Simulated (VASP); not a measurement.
# VN2 (I4/mcm) in VASP: notebook, part 2 of 2

VASP 6.6.1.

### 3 Single point, PBEsol

This run uses another cell than the first one, of 51.85 Å³/atom.

INCAR

```
PREC     = Accurate       # precision mode
ENCUT    = 600            # plane-wave cutoff, eV
EDIFF    = 1E-6           # SCF threshold, eV
ISMEAR   = 0              # smearing method
SIGMA    = 0.1            # smearing width, eV
LREAL    = False          # projectors in reciprocal space
LASPH    = True           # aspherical terms in the spheres
NELM     = 120            # most SCF steps
ALGO     = Normal         # electronic algorithm
ISIF     = 2              # what is computed and relaxed
LWAVE    = False          # write WAVECAR
LCHARG   = False          # write CHGCAR
GGA      = PS             # functional
NBANDS   = 32             # bands
GGA_COMPAT= False
```

KPOINTS

```
regular mesh
0
Gamma
  4 4 4
```

POSCAR

```
VN2
1.0
   -4.0643300824      4.0643300824      4.7079710569
    4.0643300824     -4.0643300824      4.7079710569
    4.0643300824      4.0643300824     -4.7079710569
V N
2 4
Direct
    0.2500000000      0.2500000000      0.0000000000
    0.7500000000      0.7500000000      0.0000000000
    0.1151000000      0.6151000000      0.7302000000
    0.6151000000      0.8849000000      0.5000000000
    0.8849000000      0.3849000000      0.2698000000
    0.3849000000      0.1151000000      0.5000000000
```

Potentials or basis: VASP PAW PBE potentials, release 64 (V_sv, N).

On the command line:

```bash
> cat potpaw_PBE.64/V_sv/POTCAR potpaw_PBE.64/N/POTCAR > POTCAR
> mpirun -np 1 vasp_std > vasp.out
```

OUTCAR:

```text
PREC = Accurate
   ENCUT = 600
   EDIFF = 1E-6
   ISMEAR = 0
   LREAL = False
   LASPH = True
   NELM = 120
   ISIF = 2
   GGA = PS

 ion  position               nearest neighbor table
   1  0.250  0.250  0.000-
   2  0.750  0.750  0.000-
   3  0.115  0.615  0.730-
   4  0.615  0.885  0.500-
   5  0.885  0.385  0.270-
   6  0.385  0.115  0.500-

  LATTYP: Found a body centered tetragonal cell.
 ALAT       =     8.1286601648
 C/A-ratio  =     1.1583633616

  Lattice vectors:

 A1 = (  -4.0643300824,   4.0643300824,   4.7079710569)
 A2 = (   4.0643300824,  -4.0643300824,   4.7079710569)
 A3 = (   4.0643300824,   4.0643300824,  -4.7079710569)

Analysis of symmetry for initial positions (statically):
=====================================================================
 Subroutine PRICEL returns:
 Original cell was already a primitive cell.

 Routine SETGRP: Setting up the symmetry group for a
 body centered tetragonal supercell.

 Subroutine GETGRP returns: Found 16 space group operations
 (whereof  8 operations were pure point group operations)
 out of a pool of 16 trial point group operations.

The static configuration has the point symmetry C_4h.
 The point group associated with its full space group is D_4h.

Analysis of symmetry for dynamics (positions and initial velocities):
=====================================================================
 Subroutine PRICEL returns:
 Original cell was already a primitive cell.

 Routine SETGRP: Setting up the symmetry group for a
 body centered tetragonal supercell.

 Subroutine GETGRP returns: Found 16 space group operations
 (whereof  8 operations were pure point group operations)
 out of a pool of 16 trial point group operations.

The dynamic configuration has the point symmetry C_4h.
 The point group associated with its full space group is D_4h.

 Subroutine INISYM returns: Found 16 space group operations
 (whereof  8 operations are pure point group operations),
 and found     1 'primitive' translations

----------------------------------------------------------------------------------------

                                     Primitive cell

  volume of cell :     311.0797

  direct lattice vectors                    reciprocal lattice vectors
    -4.064330082  4.064330082  4.707971057     0.000000000  0.123021504  0.106202862
     4.064330082 -4.064330082  4.707971057     0.123021504  0.000000000  0.106202862
     4.064330082  4.064330082 -4.707971057     0.123021504  0.123021504  0.000000000

  length of vectors
     7.429841823  7.429841823  7.429841823     0.162521809  0.162521809  0.173978680

  position of ions in fractional coordinates (direct lattice)
     0.250000000  0.250000000  0.000000000
     0.750000000  0.750000000  0.000000000
     0.115100000  0.615100000  0.730200000
     0.615100000  0.884900000  0.500000000
     0.884900000  0.384900000  0.269800000
     0.384900000  0.115100000  0.500000000

[... 32 lines left out ...]

 Found     13 irreducible k-points:

 Following reciprocal coordinates:
            Coordinates               Weight
  0.000000  0.000000  0.000000      1.000000
  0.250000 -0.000000  0.000000      8.000000
  0.500000 -0.000000  0.000000      4.000000
  0.250000  0.250000  0.000000      8.000000
  0.500000  0.250000  0.000000     16.000000
 -0.250000  0.250000  0.000000      4.000000
  0.500000  0.500000  0.000000      2.000000
  0.250000  0.250000  0.250000      2.000000
 -0.250000  0.250000  0.250000      4.000000
  0.500000  0.500000  0.250000      4.000000
 -0.250000  0.500000  0.250000      8.000000
 -0.250000 -0.250000  0.250000      2.000000
  0.500000  0.500000  0.500000      1.000000
   k-points           NKPTS =     13   k-points in BZ     NKDIM =     13   number of bands    NBANDS=     32
   number of dos      NEDOS =    301   number of ions     NIONS =      6
   total plane-waves  NPLWV = 216000
   dimension x,y,z NGX =    60 NGY =   60 NGZ =   60
   dimension x,y,z NGXF=   120 NGYF=  120 NGZF=  120
   ions per type =               2   4
   NGX,Y,Z   is equivalent  to a cutoff of  13.43, 13.43, 13.43 a.u.
   NGXF,Y,Z  is equivalent  to a cutoff of  26.85, 26.85, 26.85 a.u.
 SYSTEM =  unknown system
   PREC   = accura    normal or accurate (medium, high low for compatibility)
   ISTART =      0    job   : 0-new  1-cont  2-samecut
   ICHARG =      2    charge: 1-file 2-atom 10-const
   ISPIN  =      1    spin polarized calculation?
   LNONCOLLINEAR =      F non collinear calculations
   LSORBIT =      F    spin-orbit coupling
   LASPH  =      T    aspherical Exc in radial PAW
   ENCUT  =  600.0 eV  44.10 Ry    6.64 a.u.  14.84 14.84 14.84*2*pi/ulx,y,z
   NELM   =    120;   NELMIN=  2; NELMDL= -5     # of ELM steps
   EDIFF  = 0.1E-05   stopping-criterion for ELM
   LREAL  =      F    real-space projection
   EDIFFG = 0.1E-04   stopping-criterion for IOM
   NSW    =      0    number of steps for IOM
   IBRION =     -1    ionic relax: 0-MD 1-quasi-New 2-CG
   NFREE  =      0    steps in history (QN), initial steepest desc. (CG)
   ISIF   =      2    stress and relaxation
   ISYM   =      2    0-nonsym 1-usesym 2-fastsym
   POTIM  = 0.5000    time-step for ionic-motion
   TEBEG  =    0.0;   TEEND  =   0.0 temperature during run
   PSTRESS=    0.0 pullay stress
   NELECT =      46.0000    total number of electrons
   NUPDOWN=      -1.0000    fix difference up-down
   EMIN   =  10.00;   EMAX   =-10.00  energy-range for DOS
   EFERMI =   0.00;   METHOD = LEGACY
   ISMEAR =     0;   SIGMA  =   0.10  broadening in eV -4-tet -1-fermi 0-gaus
   EFERMI_NEDOS =   21; number of points for ismear=-14 and -15
   IALGO  =     38    algorithm
   IMIX   =      4    mixing-type and parameters
     AMIX     =   0.40;   BMIX     =  1.00
     AMIX_MAG =   1.60;   BMIX_MAG =  1.00
  volume/ion in A,a.u.               =      51.85       349.88
  Fermi-wavevector in a.u.,A,eV,Ry     =   0.865706  1.635946 10.196833  0.749446
  Thomas-Fermi vector in A             =   1.983988
   LORBIT       =      0    0 simple, 1 ext, 2 COOP (PROOUT), +10 PAW based schemes
   GGA     = PS    functional components
   LHFCALC =     F    Hartree Fock is set to
   AEXX    =    0.0000 exact exchange contribution
   IVDW    =     0    specifies the selected vdW correction
   LEPSILON=     F    determine dielectric tensor
   LRPA    =     F    only Hartree local field effects (RPA)
 non-spin polarized calculation
 Gauss-broadening in eV      SIGMA  =   0.10
  energy-cutoff  :      600.00
  volume of cell :      311.08
 maximum number of plane-waves:     10402
   NGX = 29   NGY = 29   NGZ = 29

 number of electron      46.0000002 magnetization

 Free energy of the ion-electron system (eV)
  ---------------------------------------------------
  ext. energy  EPLUGINS =         0.00000000
  ---------------------------------------------------
  free energy    TOTEN  =       -13.22589841 eV

  energy without entropy =      -12.93419439  energy(sigma->0) =      -13.08004640

 E-fermi :  -2.8695     XC(G=0):  -5.5368

 val. band max:       -2.8715206423   @ k =   0.5000   0.5000   0.0000
 cond. band min:      -2.8682271544   @ k =   0.5000  -0.0000   0.0000
 fundamental gap:      0.0032934879
 Fermi energy:        -2.8694669936

 k-point     1 :       0.0000    0.0000    0.0000
  band No.  band energies     occupation
      1     -67.4237      2.00000
      2     -67.4236      2.00000
      3     -41.4206      2.00000
      4     -41.4206      2.00000
      5     -41.4205      2.00000
      6     -41.4205      2.00000
[... 444 lines left out ...]
     31      -2.5508      0.00001
     32      -2.5508      0.00001

------------------------ aborting loop because EDIFF is reached ----------------------------------------

  FORCE on cell =-STRESS in cart. coord.  units (eV):
  Direction    XX          YY          ZZ          XY          YZ          ZX
  --------------------------------------------------------------------------------------
  -------------------------------------------------------------------------------------
  Total      -16.8035970    -16.8035970    -11.1231058      0.0000000      0.0000000      0.0000000
  in kB      -86.5448285    -86.5448285    -57.2881674      0.0000000      0.0000000      0.0000000
  external PRESSURE =     -76.7926081 kB  Pullay stress =       0.0000000 kB

 VOLUME and BASIS-vectors are now :
 -----------------------------------------------------------------------------
  energy-cutoff  :      600.00
  volume of cell :      311.08
      direct lattice vectors                 reciprocal lattice vectors
    -4.064330082  4.064330082  4.707971057     0.000000000  0.123021504  0.106202862
     4.064330082 -4.064330082  4.707971057     0.123021504  0.000000000  0.106202862
     4.064330082  4.064330082 -4.707971057     0.123021504  0.123021504  0.000000000

 POSITION                                       TOTAL-FORCE (eV/Angst)
 -----------------------------------------------------------------------------------
      0.00000      0.00000      2.35399         0.000000      0.000000     -0.000000
      0.00000      0.00000      7.06196         0.000000      0.000000     -0.000000
      4.99994      0.93561      0.00000        -1.224674     -1.224674     -0.000000
      3.12872      0.93561      4.70797         1.224674     -1.224674     -0.000000
     -0.93561      3.12872      4.70797         1.224674      1.224674      0.000000
      0.93561      3.12872      0.00000        -1.224674      1.224674     -0.000000
 -----------------------------------------------------------------------------------
    total drift:                                0.000000      0.000000     -0.000000

  FREE ENERGIE OF THE ION-ELECTRON SYSTEM (eV)
  ---------------------------------------------------
  free  energy   TOTEN  =       -13.2258984116 eV

  energy  without entropy=      -12.9341943904  energy(sigma->0) =      -13.08004640
```

It took 7.2 min on 1 thread of Intel Xeon 8481C, shared host; peak memory 0.55 GiB.

Results:

```
Free energy            : -13.2259 eV
Pressure               : -7.7 GPa
Largest force          : 1.732 eV/Å
Band gap on the k mesh : zero (bands 23 and 24 overlap by 0.05 eV)
```

Forces in eV/Å, atoms in the order of the input:
```
V    0.000  0.000  0.000
V    0.000  0.000  0.000
N   -1.225 -1.225  0.000
N    1.225 -1.225  0.000
N    1.225  1.225  0.000
N   -1.225  1.225  0.000
```

Caveat: the cell stands under tension; the PAW data sets were made with another functional, which shifts forces and pressure a little; the run has no spin polarisation. With open d or f shells a metallic result of PBEsol can be an artefact of self-interaction; +U or a hybrid may open a gap.

### 4 Single point, PBEsol

INCAR

```
SYSTEM = VN2
ALGO = Normal
EDIFF = 1E-6
ENCUT = 600
GGA = PS
GGA_COMPAT = .False.
ISIF = 2
ISMEAR = 0
LASPH = .True.
LCHARG = .False.
LREAL = .False.
LWAVE = .False.
NBANDS = 32
NELM = 120
PREC = Accurate
SIGMA = 0.1
```

KPOINTS

```
k-points
0
Gamma
  6 6 6
  0 0 0
```

Edit POSCAR of step 3 so:

```diff
@@ -2,5 +2,5 @@
 1.0
-   -4.0643300824      4.0643300824      4.7079710569
-    4.0643300824     -4.0643300824      4.7079710569
-    4.0643300824      4.0643300824     -4.7079710569
+   -2.1507500000      2.1507500000      2.4913500000
+    2.1507500000     -2.1507500000      2.4913500000
+    2.1507500000      2.1507500000     -2.4913500000
 V N
```

On the command line:

```bash
> cat potpaw_PBE.64/V_sv/POTCAR potpaw_PBE.64/N/POTCAR > POTCAR
> mpirun -np 1 vasp_std > vasp.out
```

Run time: 35 s. Hardware: 1 thread of Intel Xeon 8481C, shared host; peak memory 0.2 GiB.

The run converged. Its results:

```
Free energy            : -56.9475 eV
Pressure               : -11.2 GPa
Largest force          : 0.410 eV/Å
Band gap on the k mesh : zero (bands 23 and 24 overlap by 0.28 eV)
```

Forces on the atoms (eV/Å):
```
V    0.000  0.000  0.000
V    0.000  0.000  0.000
N   -0.290 -0.290  0.000
N    0.290 -0.290  0.000
N    0.290  0.290  0.000
N   -0.290  0.290  0.000
```

Stress tensor (GPa, compression positive):
```
-11.70   0.00   0.00
  0.00 -11.70   0.00
  0.00   0.00 -10.17
```

Levels at points of the mesh, in eV from the Fermi level:
```tsv
k point	band 21	band 22	band 23	band 24	band 25	band 26
(0.00, 0.00, 0.00)	-2.64	-2.64	-2.64	0.77	0.91	0.91
(0.50, 0.00, 0.00)	-3.19	-3.19	0.18	0.18	0.75	0.75
(0.50, 0.50, 0.00)	-2.78	-2.58	-1.38	0.01	0.79	1.12
(0.50, 0.50, 0.50)	-2.14	-0.26	-0.14	-0.10	-0.07	0.04
```

Caveat: the cell stands under tension; the PAW data sets were made with another functional, which shifts forces and pressure a little; the run has no spin polarisation. With open d or f shells a metallic result of PBEsol can be an artefact of self-interaction; +U or a hybrid may open a gap.

### 5 Overview

| cell | k mesh | smearing | gap on the mesh (eV) | pressure (GPa) | largest force (eV/Å) |
| --- | --- | --- | --- | --- | --- |
| a = 3.932 Å, angles 113.7, 113.7, 101.4°, 6 atoms | 6 × 6 × 6 | gaussian 0.4 eV | none | -10.6 | 0.38 |
| a = 7.430 Å, angles 113.7, 113.7, 101.4°, 6 atoms | 4 × 4 × 4 | gaussian 0.1 eV | none | -7.7 | 1.73 |
| a = 3.932 Å, angles 113.7, 113.7, 101.4°, 6 atoms | 6 × 6 × 6 | gaussian 0.1 eV | none | -11.2 | 0.41 |

Alike in all rows: task single point; level PBEsol; potentials or basis VASP PAW PBE potentials, release 64 (V_sv, N); no spin polarisation; cutoff (eV) 600.

Caveats: the cell stands under tension; the PAW data sets were made with another functional, which shifts forces and pressure a little; the run has no spin polarisation; so wide a smearing shifts energies and pressures (at least some runs).

Absolute energies hang on the potentials; compare differences alone.

The gap in the log of VASP goes by the Fermi energy; the results here count the filled bands.